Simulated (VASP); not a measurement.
Set up this calculation in VASP 6.6.1, as the native input.

```yaml
Task: electric field gradients
Functional: PBEsol
Potentials_or_basis: VASP PAW PBE potentials, release 64 (Fe)
Cutoff: 520 eV
k_mesh: 17 × 17 × 10
Occupations: fermi-dirac, width 0.08 eV
Spin: no spin polarisation
Dipole_correction: no
Further_INCAR_settings: ALGO = Normal; EDIFF = 1e-08; NBANDS = 15
```

The structure of Fe lies in POSCAR:

```
Fe
1.0
    2.4661896480      0.0000000000      0.0000000000
   -1.2330948240      2.1357828857      0.0000000000
    0.0000000000      0.0000000000      3.8924920371
Fe
2
Direct
    0.3333333333      0.6666666667      0.2500000000
    0.6666666667      0.3333333333      0.7500000000
```

This cell differs from its parent crystal: volume scaled by 1.04.

One way to write it, as run:

INCAR

```
SYSTEM = Fe
PREC = Accurate
ENCUT = 520
EDIFF = 1E-8
ISMEAR = -1
SIGMA = 0.08
LREAL = .FALSE.
LASPH = .TRUE.
NELM = 60
ALGO = Normal
ISIF = 2
LWAVE = .FALSE.
LCHARG = .FALSE.
GGA = PS
LEFG = .TRUE.
NBANDS = 15
```

KPOINTS

```
regular mesh
0
G
  17 17 10
  0 0 0
```

Potentials or basis: VASP PAW PBE potentials, release 64 (Fe).

Command:

```bash
$ cat potpaw_PBE.64/Fe/POTCAR > POTCAR
$ mpirun -np 1 vasp_std > vasp.out
```

Results of the run:

```
Pressure               : -12.9 GPa
Band gap on the k mesh : zero (band 8 reaches 7.50 eV, above the bottom of band 9 at 5.69 eV)
```

Caveat: without QUAD_EFG the Cq values of the log hold for a quadrupole moment of 1 mb, not for the nuclei; the PAW data sets were made with another functional, which shifts forces and pressure a little; the run has no spin polarisation.

Run time: 43 s on 1 thread of Intel(R) Xeon(R) Platinum 8124M CPU @ 3.00GHz (Skylake/Cascade Lake) (shared host), peak memory 0.17 GiB.
